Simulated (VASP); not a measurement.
Wanted: the native input for a VASP 6.6.1 run.

```yaml
Task: relaxation of the atoms
Functional: PBEsol
Potentials_or_basis: VASP PAW PBE potentials, release 64 (K_sv, Mg, F)
Cutoff: 520 eV
k_mesh: 1 × 1 × 1, shifted
Occupations: fermi-dirac, width 0.05 eV
Spin: no spin polarisation
Dipole_correction: no
Further_INCAR_settings: LREAL = Auto; ALGO = Normal; EDIFF = 1e-07; ISYM = -1; IBRION = 2; EDIFFG = -0.03; NSW = 100
```

The structure of K7Mg8F23 (a cell with a defect) lies in POSCAR:

```
K7Mg8F23
1.0
    7.9825440000      0.0000000000      0.0000000000
    0.0000000000      7.9825440000      0.0000000000
    0.0000000000      0.0000000000      7.9825440000
K Mg F
7 8 23
Direct
    0.0005680000      0.0012090000      0.9968510000
    0.9971730000      0.0008510000      0.4971330000
    0.9974890000      0.4991280000      0.9991160000
    0.0001330000      0.4992310000      0.4979440000
    0.5007710000      0.9992310000      0.9958160000
    0.5025540000      0.0006100000      0.5003260000
    0.5002990000      0.5008350000      0.9992910000
    0.2499120000      0.2507030000      0.2509400000
    0.2518500000      0.2477550000      0.7517550000
    0.2501940000      0.7481840000      0.2513500000
    0.2515630000      0.7524040000      0.7509530000
    0.7471250000      0.2429950000      0.2512840000
    0.7459140000      0.2467770000      0.7507210000
    0.7475300000      0.7460940000      0.2480840000
    0.7549600000      0.7488530000      0.7490730000
    0.2555560000      0.2482040000      0.5004160000
    0.2468610000      0.7494200000      0.9959930000
    0.2528090000      0.7485760000      0.5006940000
    0.7509160000      0.2466940000      0.9985150000
    0.7431900000      0.2552270000      0.4978400000
    0.7501950000      0.7477260000      0.9962520000
    0.7489700000      0.7529550000      0.5009060000
    0.0000830000      0.2476350000      0.2512400000
    0.9984900000      0.2516380000      0.7466260000
    0.0035160000      0.7494230000      0.2493240000
    0.0028640000      0.7485370000      0.7481340000
    0.5033370000      0.2504760000      0.2510780000
    0.4940990000      0.2512640000      0.7522150000
    0.4983060000      0.7526540000      0.2487430000
    0.5030910000      0.7504410000      0.7521250000
    0.2504840000      0.9984970000      0.2460870000
    0.2472310000      0.9962560000      0.7480840000
    0.2529310000      0.5024420000      0.2486800000
    0.2501850000      0.5057170000      0.7490430000
    0.7551600000      0.0028090000      0.2497730000
    0.7499390000      0.9987410000      0.7478740000
    0.7493320000      0.4997060000      0.2517930000
    0.7493450000      0.4996490000      0.7521700000
```

These files were run (other wordings do the same):

INCAR

```
ALGO = Normal
EDIFF = 1E-7
EDIFFG = -0.03
ENCUT = 520
GGA = PS
GGA_COMPAT = False
IBRION = 2
ISIF = 2
ISMEAR = -1
ISYM = -1
LASPH = True
LCHARG = False
LREAL = Auto
LWAVE = False
NELM = 120
NELMIN = 4
NSW = 100
PREC = Accurate
SIGMA = 0.05
```

KPOINTS

```
explicit points
1
Reciprocal
  0.25000000   0.25000000   0.25000000 1
```

Potentials or basis: VASP PAW PBE potentials, release 64 (K_sv, Mg, F).

Command:

```console
$ cat potpaw_PBE.64/K_sv/POTCAR potpaw_PBE.64/Mg/POTCAR potpaw_PBE.64/F/POTCAR > POTCAR
$ mpirun -np 1 vasp_std > vasp.out
```

It gave:

```yaml
Energy_gained_by_relaxing: 49.8 meV/atom
Ionic_steps: 14
Pressure_after_relaxing: -0.6 GPa
Largest_force_after_relaxing: 0.019 eV/Å
Band_gap_on_the_k_mesh: 6.62 eV
```

Caveat: the PAW data sets were made with another functional, which shifts forces and pressure a little.

Run time: 16 min on 1 thread of Intel(R) Xeon(R) 6975P-C (Granite Rapids), on a shared host, peak memory 0.57 GiB.
